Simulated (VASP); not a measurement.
# P (Cmce) in VASP: single point with PBE

Aim: the single point of P with PBE.

Program: VASP 6.6.1. These are calculated values, not measurements. Logs are shortened: lines on timing, memory, paths and dates and some standing lists are left out, and cuts for length are marked.

### Step 1. The cell of the first run

It takes space group Cmce (No. 64, orthorhombic). Conventional cell: a = 3.310 Å, b = 10.500 Å, c = 4.380 Å, α = 90.00°, β = 90.00°, γ = 90.00°. Within 2.9 Å of P (site symmetry m) lie 3 P at 2.17 to 2.20 Å.

### Step 2. Single point, PBE

Contents of INCAR:

```
SYSTEM = P
PREC = Accurate
ENCUT = 520
EDIFF = 1E-6
ISMEAR = -1
SIGMA = 0.03
LREAL = .False.
LASPH = .True.
NELM = 100
ALGO = Normal
ISIF = 2
LWAVE = .False.
LCHARG = .False.
GGA = PE
NBANDS = 18
```

Contents of KPOINTS:

```
Automatic mesh
0
Gamma
  10 10 8
  0 0 0
```

Contents of POSCAR:

```
P
1.0
    1.6550000000     -5.2500000000      0.0000000000
    1.6550000000      5.2500000000      0.0000000000
    0.0000000000      0.0000000000      4.3800000000
P
4
Direct
    0.0980000000      0.9020000000      0.9100000000
    0.5980000000      0.4020000000      0.5900000000
    0.9020000000      0.0980000000      0.0900000000
    0.4020000000      0.5980000000      0.4100000000
```

Potentials or basis: VASP PAW PBE potentials, release 64 (P).

Launch:

```sh
cat potpaw_PBE.64/P/POTCAR > POTCAR
mpirun -np 1 vasp_std > vasp.out
```

OUTCAR:

```text
SYSTEM = P
   PREC = Accurate
   ENCUT = 520
   EDIFF = 1E-6
   ISMEAR = -1
   LREAL = .False.
   LASPH = .True.
   NELM = 100
   ISIF = 2
   GGA = PE

 ion  position               nearest neighbor table
   1  0.098  0.902  0.910-   2 2.17   2 2.17   3 2.20
   2  0.598  0.402  0.590-   1 2.17   1 2.17   4 2.20
   3  0.902  0.098  0.090-   4 2.17   4 2.17   1 2.20
   4  0.402  0.598  0.410-   3 2.17   3 2.17   2 2.20

  LATTYP: Found a base centered orthorhombic cell.
 ALAT       =     3.3100000000
 B/A-ratio  =     3.1722054381
 C/A-ratio  =     1.3232628399

  Lattice vectors:

 A1 = (   1.6550000000,  -5.2500000000,   0.0000000000)
 A2 = (   1.6550000000,   5.2500000000,   0.0000000000)
 A3 = (   0.0000000000,   0.0000000000,   4.3800000000)

Analysis of symmetry for initial positions (statically):
=====================================================================
 Subroutine PRICEL returns:
 Original cell was already a primitive cell.

 Routine SETGRP: Setting up the symmetry group for a
 base centered orthorhombic supercell.

 Subroutine GETGRP returns: Found  8 space group operations
 (whereof  4 operations were pure point group operations)
 out of a pool of  8 trial point group operations.

The static configuration has the point symmetry C_2h.
 The point group associated with its full space group is D_2h.

Analysis of symmetry for dynamics (positions and initial velocities):
=====================================================================
 Subroutine PRICEL returns:
 Original cell was already a primitive cell.

 Routine SETGRP: Setting up the symmetry group for a
 base centered orthorhombic supercell.

 Subroutine GETGRP returns: Found  8 space group operations
 (whereof  4 operations were pure point group operations)
 out of a pool of  8 trial point group operations.

The dynamic configuration has the point symmetry C_2h.
 The point group associated with its full space group is D_2h.

 Subroutine INISYM returns: Found  8 space group operations
 (whereof  4 operations are pure point group operations),
 and found     1 'primitive' translations

----------------------------------------------------------------------------------------

                                     Primitive cell

  volume of cell :      76.1135

  direct lattice vectors                    reciprocal lattice vectors
     1.655000000 -5.250000000  0.000000000     0.302114804 -0.095238095  0.000000000
     1.655000000  5.250000000  0.000000000     0.302114804  0.095238095  0.000000000
     0.000000000  0.000000000  4.380000000     0.000000000  0.000000000  0.228310502

  length of vectors
     5.504682098  5.504682098  4.380000000     0.316770657  0.316770657  0.228310502

  position of ions in fractional coordinates (direct lattice)
     0.098000000  0.902000000  0.910000000
     0.598000000  0.402000000  0.590000000
     0.902000000  0.098000000  0.090000000
     0.402000000  0.598000000  0.410000000

  ion indices of the primitive-cell ions
   primitive index   ion index
                 1           1
                 2           2
                 3           3
                 4           4

----------------------------------------------------------------------------------------

 KPOINTS: Automatic mesh

Automatic generation of k-mesh.
 Grid dimensions read from file:
 generate k-points for:   10   10    8

 Generating k-lattice:

  Cartesian coordinates                     Fractional coordinates (reciprocal lattice)
     0.030211480 -0.009523810  0.000000000     0.100000000  0.000000000  0.000000000
     0.030211480  0.009523810  0.000000000     0.000000000  0.100000000  0.000000000
     0.000000000  0.000000000  0.028538813     0.000000000  0.000000000  0.125000000

  Length of vectors
     0.031677066  0.031677066  0.028538813

  Shift w.r.t. Gamma in fractional coordinates (k-lattice)
     0.000000000  0.000000000  0.000000000

 Subroutine IBZKPT returns following result:
 ===========================================

 Found    155 irreducible k-points:

 Following reciprocal coordinates:
            Coordinates               Weight
  0.000000  0.000000  0.000000      1.000000
  0.100000  0.000000  0.000000      4.000000
  0.200000  0.000000  0.000000      4.000000
  0.300000  0.000000  0.000000      4.000000
  0.400000  0.000000  0.000000      4.000000
  0.500000 -0.000000  0.000000      2.000000
[... 16 lines left out ...]
  0.300000  0.300000  0.000000      2.000000
  0.400000  0.300000  0.000000      4.000000
 [... further k-points ...]
   k-points           NKPTS =    155   k-points in BZ     NKDIM =    155   number of bands    NBANDS=     18
   number of dos      NEDOS =    301   number of ions     NIONS =      4
   total plane-waves  NPLWV =  63504
   dimension x,y,z NGX =    42 NGY =   42 NGZ =   36
   dimension x,y,z NGXF=    84 NGYF=   84 NGZF=   72
   ions per type =               4
   NGX,Y,Z   is equivalent  to a cutoff of  12.68, 12.68, 13.66 a.u.
   NGXF,Y,Z  is equivalent  to a cutoff of  25.37, 25.37, 27.33 a.u.
 SYSTEM =  P
   PREC   = accura    normal or accurate (medium, high low for compatibility)
   ISTART =      0    job   : 0-new  1-cont  2-samecut
   ICHARG =      2    charge: 1-file 2-atom 10-const
   ISPIN  =      1    spin polarized calculation?
   LNONCOLLINEAR =      F non collinear calculations
   LSORBIT =      F    spin-orbit coupling
   LASPH  =      T    aspherical Exc in radial PAW
   ENCUT  =  520.0 eV  38.22 Ry    6.18 a.u.  10.24 10.24  8.14*2*pi/ulx,y,z
   NELM   =    100;   NELMIN=  2; NELMDL= -5     # of ELM steps
   EDIFF  = 0.1E-05   stopping-criterion for ELM
   LREAL  =      F    real-space projection
   EDIFFG = 0.1E-04   stopping-criterion for IOM
   NSW    =      0    number of steps for IOM
   IBRION =     -1    ionic relax: 0-MD 1-quasi-New 2-CG
   NFREE  =      0    steps in history (QN), initial steepest desc. (CG)
   ISIF   =      2    stress and relaxation
   ISYM   =      2    0-nonsym 1-usesym 2-fastsym
   POTIM  = 0.5000    time-step for ionic-motion
   TEBEG  =    0.0;   TEEND  =   0.0 temperature during run
   PSTRESS=    0.0 pullay stress
   NELECT =      20.0000    total number of electrons
   NUPDOWN=      -1.0000    fix difference up-down
   EMIN   =  10.00;   EMAX   =-10.00  energy-range for DOS
   EFERMI =   0.00;   METHOD = LEGACY
   ISMEAR =    -1;   SIGMA  =   0.03  broadening in eV -4-tet -1-fermi 0-gaus
   EFERMI_NEDOS =   21; number of points for ismear=-14 and -15
   IALGO  =     38    algorithm
   IMIX   =      4    mixing-type and parameters
     AMIX     =   0.40;   BMIX     =  1.00
     AMIX_MAG =   1.60;   BMIX_MAG =  1.00
  volume/ion in A,a.u.               =      19.03       128.41
  Fermi-wavevector in a.u.,A,eV,Ry     =   1.048571  1.981511 14.959611  1.099500
  Thomas-Fermi vector in A             =   2.183498
   LORBIT       =      0    0 simple, 1 ext, 2 COOP (PROOUT), +10 PAW based schemes
   GGA     = PE    functional components
   LHFCALC =     F    Hartree Fock is set to
   AEXX    =    0.0000 exact exchange contribution
   IVDW    =     0    specifies the selected vdW correction
   LEPSILON=     F    determine dielectric tensor
   LRPA    =     F    only Hartree local field effects (RPA)
 non-spin polarized calculation
  energy-cutoff  :      520.00
  volume of cell :       76.11
 maximum number of plane-waves:      2076
 NGX is ok and might be reduce to    42
   NGX = 21   NGY = 21   NGZ = 17

 number of electron      20.0000000 magnetization

 Free energy of the ion-electron system (eV)
  ---------------------------------------------------
  ext. energy  EPLUGINS =         0.00000000
  ---------------------------------------------------
  free energy    TOTEN  =       -21.35875124 eV

  energy without entropy =      -21.35862296  energy(sigma->0) =      -21.35868710

 E-fermi :   6.7990     XC(G=0):  -9.7763

 val. band max:        6.7237458374   @ k =   0.5000   0.5000   0.0000
 cond. band min:       6.8434527635   @ k =   0.5000   0.5000   0.0000
 fundamental gap:      0.1197069262
 Fermi energy:         6.7989561971

 k-point     1 :       0.0000    0.0000    0.0000
  band No.  band energies     occupation
      1      -9.6089      2.00000
      2      -6.5707      2.00000
      3      -3.1414      2.00000
      4      -0.4770      2.00000
      5       1.6501      2.00000
      6       2.0453      2.00000
[... 10 lines left out ...]
     17      13.7273      0.00000
     18      13.9671      0.00000

 k-point     2 :       0.1000    0.0000    0.0000
  band No.  band energies     occupation
      1      -9.4849      2.00000
      2      -6.4583      2.00000
      3      -3.2212      2.00000
      4      -0.3632      2.00000
      5       1.4475      2.00000
      6       1.6861      2.00000
[... 10 lines left out ...]
     17      12.7185      0.00000
     18      13.8826      0.00000

 k-point     3 :       0.2000    0.0000    0.0000
  band No.  band energies     occupation
      1      -9.1156      2.00000
      2      -6.1205      2.00000
      3      -3.5853      2.00000
      4      -0.0344      2.00000
      5       0.3655      2.00000
      6       0.6404      2.00000
[... 10 lines left out ...]
     17      11.2733      0.00000
     18      13.7671      0.00000

 k-point     4 :       0.3000    0.0000    0.0000
  band No.  band energies     occupation
      1      -8.5089      2.00000
      2      -5.5569      2.00000
      3      -4.4068      2.00000
      4      -1.1208      2.00000
      5       0.3274      2.00000
      6       0.4545      2.00000
[... 375 lines left out ...]
      4      -0.2644      2.00000
      5       1.5260      2.00000
      6       1.8112      2.00000
[... 10 lines left out ...]
     17      13.1909      0.00000
     18      13.6599      0.00000

 k-point    23 :       0.3000    0.3000    0.0000
  band No.  band energies     occupation
      1      -7.5682      2.00000
      2      -5.6027      2.00000
      3      -5.0496      2.00000
      4      -2.2681      2.00000
      5       0.5475      2.00000
      6       1.2323      2.00000
[... 10 lines left out ...]
     17      13.1532      0.00000
     18      13.7123      0.00000

 k-point    24 :       0.4000    0.3000    0.0000
  band No.  band energies     occupation
      1      -8.3716      2.00000
      2      -5.8958      2.00000
      3      -4.4620      2.00000
      4      -0.8527      2.00000
      5       0.3175      2.00000
      6       1.0309      2.00000
[... 10 lines left out ...]
     17      12.4706      0.00000
     18      13.3541      0.00000

 [... further k-points ...]

------------------------ aborting loop because EDIFF is reached ----------------------------------------

  FORCE on cell =-STRESS in cart. coord.  units (eV):
  Direction    XX          YY          ZZ          XY          YZ          ZX
  --------------------------------------------------------------------------------------
  -------------------------------------------------------------------------------------
  Total        2.0337006      2.8565345      3.5304112      0.0000000      0.0000000      0.0000000
  in kB       42.8091087     60.1296468     74.3146547      0.0000000      0.0000000      0.0000000
  external PRESSURE =      59.0844701 kB  Pullay stress =       0.0000000 kB

 VOLUME and BASIS-vectors are now :
 -----------------------------------------------------------------------------
  energy-cutoff  :      520.00
  volume of cell :       76.11
      direct lattice vectors                 reciprocal lattice vectors
     1.655000000 -5.250000000  0.000000000     0.302114804 -0.095238095  0.000000000
     1.655000000  5.250000000  0.000000000     0.302114804  0.095238095  0.000000000
     0.000000000  0.000000000  4.380000000     0.000000000  0.000000000  0.228310502

 POSITION                                       TOTAL-FORCE (eV/Angst)
 -----------------------------------------------------------------------------------
      1.65500      4.22100      3.98580         0.000000     -0.497669      0.818643
      1.65500     -1.02900      2.58420         0.000000     -0.497669     -0.818643
      1.65500     -4.22100      0.39420         0.000000      0.497669     -0.818643
      1.65500      1.02900      1.79580         0.000000      0.497669      0.818643
 -----------------------------------------------------------------------------------
    total drift:                               -0.000000     -0.000000     -0.000000

  FREE ENERGIE OF THE ION-ELECTRON SYSTEM (eV)
  ---------------------------------------------------
  free  energy   TOTEN  =       -21.3587512429 eV

  energy  without entropy=      -21.3586229619  energy(sigma->0) =      -21.35868710
```

Wall time 6.6 min (1 thread of Intel Xeon 8259CL, shared host); peak memory 0.32 GiB.

What came out:

| Quantity | Value |
| --- | --- |
| Free energy | -21.3588 eV |
| Pressure | 5.9 GPa |
| Largest force | 0.958 eV/Å |
| Band gap on the k mesh | 0.12 eV |

Forces in eV/Å, atoms in the order of the input:
```
P    0.000 -0.498  0.819
P    0.000 -0.498 -0.819
P    0.000  0.498 -0.819
P    0.000  0.498  0.819
```

Caveat: the cell stands under pressure; semilocal functionals underestimate gaps, and a narrow one can read as zero. A k mesh can miss the band edges.
